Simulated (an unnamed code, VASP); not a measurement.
# WSe2: VASP beside the unnamed code

```
W Se
1.0
     3.30093    0.00000    0.00000
    -1.65046    2.85869    0.00000
     0.00000    0.00000   13.01309
W Se
2 4
Direct
  0.33333 0.66667 0.25000
  0.66667 0.33333 0.75000
  0.33333 0.66667 0.62100
  0.66667 0.33333 0.12100
  0.33333 0.66667 0.87900
  0.66667 0.33333 0.37900
```

Change from the starting cell: volume scaled by 1.01, PAW files.

Alike in both runs: task electric field gradients; functional PBEsol; k mesh 11 × 11 × 3; occupations fermi-dirac, width 0.08 eV; no spin polarisation.

|  | VASP | unnamed code |
| --- | --- | --- |
| version | VASP 6.6.1 | unnamed code |
| potentials or method | VASP PAW PBE potentials, release 64 (W_sv, Se) | PAW with the unnamed code's default frozen-core files, scalar-relativistic |
| plane-wave cutoff (eV) | 520 | 420 |
| valence electrons in the cell | 52 | 92 |

```tsv
	VASP	unnamed code	unnamed code less VASP
pressure (GPa)	-2.2	-2.6	-0.39
traceless stress, the component that is largest in VASP (GPa)	0.64	0.55	-0.091
rms of the force components (eV/Å)	0.110	0.137	+0.0265
size of Vzz on the site where it differs most (V/Å²)	150.4	167.1	+16.70
```

VASP's potentials were made for PBE, not for PBEsol. Atom by atom the forces differ by 0.026 eV/Å (rms over components). The functional is the same, so the differences come from potentials, cutoffs and numerics. VASP's potentials hold 52 valence electrons a cell and the unnamed code's 92, so a difference there can come from the potentials and not from the codes.

Neither program's run includes spin-orbit coupling.

How long it took:

- unnamed code: 6.3 s of wall time on 2 threads of an Intel Xeon Platinum 8488C (Sapphire Rapids), started by `dft run input.yaml --threads 2 --pin off --max-ram 8192MiB --backend cpu --events-out ev --progress --plain --runs-dir out`.

Each run was timed once on a shared host, so it is rough. A time includes anything else that the run computed. The unnamed code was a development build.
